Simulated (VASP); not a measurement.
# SrTiO3 (Pmmm) in VASP: single point with PBEsol

Aim: the single point of SrTiO3 with PBEsol.

All numbers are computed with VASP 6.6.1; they aren't measurements. Logs are shortened: lines on timing, memory, paths and dates and some standing lists are left out, and cuts for length are marked.

### 1 The cell of the first run

Symmetry: Pmmm, No. 47, orthorhombic system. The conventional cell has a = 3.745 Å, b = 3.891 Å, c = 4.037 Å, α = 90.00°, β = 90.00°, γ = 90.00°. Within 3.6 Å of Sr (site symmetry mmm) lie 12 O at 2.70 to 2.80 Å and 8 Ti at 3.37 Å. Within 2.5 Å of Ti (site symmetry mmm) lie 6 O at 1.87 to 2.02 Å. Within 2.9 Å of O (site symmetry mmm) lie 2 Ti at 2.02 Å and 4 Sr at 2.70 Å and 8 O at 2.75 to 2.80 Å. O (site symmetry mmm) has 2 Ti at 1.87 Å within 2.5 Å. Within 2.9 Å of O (site symmetry mmm) lie 2 Ti at 1.95 Å and 8 O at 2.70 to 2.80 Å and 4 Sr at 2.75 Å.

### 2 Single point, PBEsol (strain +0.0375 x Voigt [1, -1, 0, 0, 0, 0])

INCAR reads:

```
SYSTEM = SrTiO3
  PREC = Accurate
  ENCUT = 520
  EDIFF = 1E-6
  ISMEAR = 0
  SIGMA = 0.05
  LREAL = .False.
  LASPH = .True.
  NELM = 100
  ALGO = Normal
  ISIF = 2
  LWAVE = .False.
  LCHARG = .True.
  GGA = PS
  LELF = .True.
  LVHAR = .True.
  NBANDS = 28
```

KPOINTS reads:

```
regular mesh
0
Gamma
  8 8 8
  0 0 0
```

POSCAR reads:

```
SrTiO3
1.0
    4.0370371406      0.0000000000      0.0000000000
    0.0000000000      3.7452031304      0.0000000000
    0.0000000000      0.0000000000      3.8911201355
Sr Ti O
1 1 3
Direct
    0.0000000000      0.0000000000      0.0000000000
    0.5000000000      0.5000000000      0.5000000000
    0.0000000000      0.5000000000      0.5000000000
    0.5000000000      0.0000000000      0.5000000000
    0.5000000000      0.5000000000      0.0000000000
```

Potentials or basis: VASP PAW PBE potentials, release 64 (Sr_sv, Ti_sv, O).

Command:

```bash
cat potpaw_PBE.64/Sr_sv/POTCAR potpaw_PBE.64/Ti_sv/POTCAR potpaw_PBE.64/O/POTCAR > POTCAR
mpirun -np 1 vasp_std > vasp.out
```

OUTCAR:

```text
SYSTEM = SrTiO3
   PREC = Accurate
   ENCUT = 520
   EDIFF = 1E-6
   ISMEAR = 0
   LREAL = .False.
   LASPH = .True.
   NELM = 100
   ISIF = 2
   GGA = PS

 ion  position               nearest neighbor table
   1  0.000  0.000  0.000-   3 2.70   3 2.70   3 2.70   3 2.70   5 2.75   5 2.75   5 2.75   5 2.75
                             4 2.80   4 2.80   4 2.80   4 2.80   2 3.37   2 3.37   2 3.37   2 3.37
   2  0.500  0.500  0.500-   4 1.87   4 1.87   5 1.95   5 1.95   3 2.02   3 2.02   1 3.37   1 3.37
                             1 3.37   1 3.37   1 3.37   1 3.37   1 3.37   1 3.37
   3  0.000  0.500  0.500-   2 2.02   2 2.02   1 2.70   1 2.70   1 2.70   1 2.70
   4  0.500  0.000  0.500-   2 1.87   2 1.87   1 2.80   1 2.80   1 2.80   1 2.80
   5  0.500  0.500  0.000-   2 1.95   2 1.95   1 2.75   1 2.75   1 2.75   1 2.75

  LATTYP: Found a simple orthorhombic cell.
 ALAT       =     3.7452031304
 B/A-ratio  =     1.0389610390
 C/A-ratio  =     1.0779220779

  Lattice vectors:

 A1 = (   0.0000000000,   3.7452031304,   0.0000000000)
 A2 = (   0.0000000000,   0.0000000000,   3.8911201355)
 A3 = (   4.0370371406,   0.0000000000,   0.0000000000)

Analysis of symmetry for initial positions (statically):
=====================================================================
 Subroutine PRICEL returns:
 Original cell was already a primitive cell.

 Routine SETGRP: Setting up the symmetry group for a
 simple orthorhombic supercell.

 Subroutine GETGRP returns: Found  8 space group operations
 (whereof  8 operations were pure point group operations)
 out of a pool of  8 trial point group operations.

The static configuration has the point symmetry D_2h.

Analysis of symmetry for dynamics (positions and initial velocities):
=====================================================================
 Subroutine PRICEL returns:
 Original cell was already a primitive cell.

 Routine SETGRP: Setting up the symmetry group for a
 simple orthorhombic supercell.

 Subroutine GETGRP returns: Found  8 space group operations
 (whereof  8 operations were pure point group operations)
 out of a pool of  8 trial point group operations.

The dynamic configuration has the point symmetry D_2h.

 Subroutine INISYM returns: Found  8 space group operations
 (whereof  8 operations are pure point group operations),
 and found     1 'primitive' translations

[... 93 lines left out ...]
   ICHARG =      2    charge: 1-file 2-atom 10-const
   ISPIN  =      1    spin polarized calculation?
   LNONCOLLINEAR =      F non collinear calculations
   LSORBIT =      F    spin-orbit coupling
   LASPH  =      T    aspherical Exc in radial PAW
   ENCUT  =  520.0 eV  38.22 Ry    6.18 a.u.   7.51  6.96  7.23*2*pi/ulx,y,z
   NELM   =    100;   NELMIN=  2; NELMDL= -5     # of ELM steps
   EDIFF  = 0.1E-05   stopping-criterion for ELM
   LREAL  =      F    real-space projection
   EDIFFG = 0.1E-04   stopping-criterion for IOM
   NSW    =      0    number of steps for IOM
   IBRION =     -1    ionic relax: 0-MD 1-quasi-New 2-CG
   NFREE  =      0    steps in history (QN), initial steepest desc. (CG)
   ISIF   =      2    stress and relaxation
   ISYM   =      2    0-nonsym 1-usesym 2-fastsym
   POTIM  = 0.5000    time-step for ionic-motion
   TEBEG  =    0.0;   TEEND  =   0.0 temperature during run
   PSTRESS=    0.0 pullay stress
   NELECT =      40.0000    total number of electrons
   NUPDOWN=      -1.0000    fix difference up-down
   EMIN   =  10.00;   EMAX   =-10.00  energy-range for DOS
   EFERMI =   0.00;   METHOD = LEGACY
   ISMEAR =     0;   SIGMA  =   0.05  broadening in eV -4-tet -1-fermi 0-gaus
   EFERMI_NEDOS =   21; number of points for ismear=-14 and -15
   IALGO  =     38    algorithm
   IMIX   =      4    mixing-type and parameters
     AMIX     =   0.40;   BMIX     =  1.00
     AMIX_MAG =   1.60;   BMIX_MAG =  1.00
  volume/ion in A,a.u.               =      11.77        79.40
  Fermi-wavevector in a.u.,A,eV,Ry     =   1.439541  2.720337 28.195041  2.072277
  Thomas-Fermi vector in A             =   2.558385
   LORBIT       =      0    0 simple, 1 ext, 2 COOP (PROOUT), +10 PAW based schemes
   GGA     = PS    functional components
   LHFCALC =     F    Hartree Fock is set to
   AEXX    =    0.0000 exact exchange contribution
   IVDW    =     0    specifies the selected vdW correction
   LEPSILON=     F    determine dielectric tensor
   LRPA    =     F    only Hartree local field effects (RPA)
 non-spin polarized calculation
 Gauss-broadening in eV      SIGMA  =   0.05
  energy-cutoff  :      520.00
  volume of cell :       58.83
 maximum number of plane-waves:      1610
   NGX = 15   NGY = 13   NGZ = 15

 number of electron      39.9999990 magnetization

 Free energy of the ion-electron system (eV)
  ---------------------------------------------------
  ext. energy  EPLUGINS =         0.00000000
  ---------------------------------------------------
  free energy    TOTEN  =       -41.88354670 eV

  energy without entropy =      -41.88354670  energy(sigma->0) =      -41.88354670

 E-fermi :   4.5907     XC(G=0): -11.6017

 val. band max:        4.2079315079   @ k =   0.5000   0.5000   0.5000
 cond. band min:       5.8874625864   @ k =   0.0000   0.0000   0.0000
 fundamental gap:      1.6795310784
 Fermi energy:         4.5906554672

 k-point     1 :       0.0000    0.0000    0.0000
  band No.  band energies     occupation
      1     -52.0097      2.00000
      2     -28.4817      2.00000
      3     -28.4326      2.00000
      4     -28.3765      2.00000
      5     -28.3529      2.00000
      6     -13.3541      2.00000
[... 733 lines left out ...]
     27      12.5878      0.00000
     28      13.2184      0.00000

 [... further k-points ...]
[... 5 lines left out ...]
  --------------------------------------------------------------------------------------
  -------------------------------------------------------------------------------------
  Total       -2.5296675      4.5584618      0.3782614      0.0000000      0.0000000      0.0000000
  in kB      -68.8908055    124.1412583     10.3012473      0.0000000      0.0000000      0.0000000
  external PRESSURE =      21.8505667 kB  Pullay stress =       0.0000000 kB

 VOLUME and BASIS-vectors are now :
 -----------------------------------------------------------------------------
  energy-cutoff  :      520.00
  volume of cell :       58.83
      direct lattice vectors                 reciprocal lattice vectors
     4.037037141  0.000000000  0.000000000     0.247706416  0.000000000  0.000000000
     0.000000000  3.745203130  0.000000000     0.000000000  0.267008214  0.000000000
     0.000000000  0.000000000  3.891120136     0.000000000  0.000000000  0.256995406

 POSITION                                       TOTAL-FORCE (eV/Angst)
 -----------------------------------------------------------------------------------
      0.00000      0.00000      0.00000         0.000000      0.000000      0.000000
      2.01852      1.87260      1.94556         0.000000      0.000000      0.000000
      0.00000      1.87260      1.94556         0.000000      0.000000      0.000000
      2.01852      0.00000      1.94556         0.000000      0.000000      0.000000
      2.01852      1.87260      0.00000         0.000000      0.000000      0.000000
 -----------------------------------------------------------------------------------
    total drift:                                0.000000      0.000000     -0.000000

  FREE ENERGIE OF THE ION-ELECTRON SYSTEM (eV)
  ---------------------------------------------------
  free  energy   TOTEN  =       -41.8835467035 eV

  energy  without entropy=      -41.8835467035  energy(sigma->0) =      -41.88354670
```

It took 89 s on 1 thread of Intel Xeon 6975P-C (Granite Rapids), shared host; peak memory 0.32 GiB.

What came out:

```yaml
Free_energy: -41.8835 eV
Pressure: 2.2 GPa
Band_gap_on_the_k_mesh: 1.68 eV (least direct gap 2.06 eV)
```

Caveat: the cell differs from its parent crystal (strain +0.0375 x Voigt [1, -1, 0, 0, 0, 0]); the stress differs along the axes, from -7 to 12 GPa; the PAW data sets were made with another functional, which shifts forces and pressure a little.
